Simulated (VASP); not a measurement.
Runs of VASP 6.6.1 on HfO2. The cell holds a slab with vacuum, 3 atoms: a = 3.096 Å, b = 3.096 Å, c = 29.684 Å, α = 90.00°, β = 90.00°, γ = 120.00°. 

| level | potentials or basis | spin | k mesh | gap on the mesh (eV) | largest force (eV/Å) |
| --- | --- | --- | --- | --- | --- |
| r2SCAN | VASP PAW PBE potentials, release 64 (Hf_pv, O) | off | 12 × 12 × 1 | 2.46 | 0.17 |
| LDA | VASP PAW LDA potentials, release 64 (Hf_pv, O) | off | 12 × 12 × 1 | (a) | 0.46 |
| PBE | VASP PAW PBE potentials, release 64 (Hf_pv, O) | non-collinear, zero start, SOC | 6 × 6 × 1 | - | 0.30 |
| PBE | VASP PAW PBE potentials, release 64 (Hf_pv, O) | off | 12 × 12 × 1 | 2.02 | 0.29 |

Alike in all rows: task single point; cell as given; cutoff (eV) 520; smearing gaussian 0.01 eV.

Task: Fill in the values left out.

Result: (a) 1.88.

Caveats: some runs use coarse meshes; spin-orbit coupling is left out, which moves the levels of the heavy elements (at least some runs); the PAW data sets were made with another functional, which shifts forces and pressure a little (at least some runs).

A k mesh can miss the band edges, and rows without SOC leave out spin-orbit coupling on Hf.

Wall times with 3 atoms in the input: PBE single point, 4.4 min; LDA single point, 4.7 min; PBE single point with spin-orbit coupling, 13 min; r2SCAN single point, 19 min. They ran on one MPI rank of Intel Xeon 8259CL. The times give a sense of scale, and aren't a controlled comparison. The hosts were shared, so the times are rough.
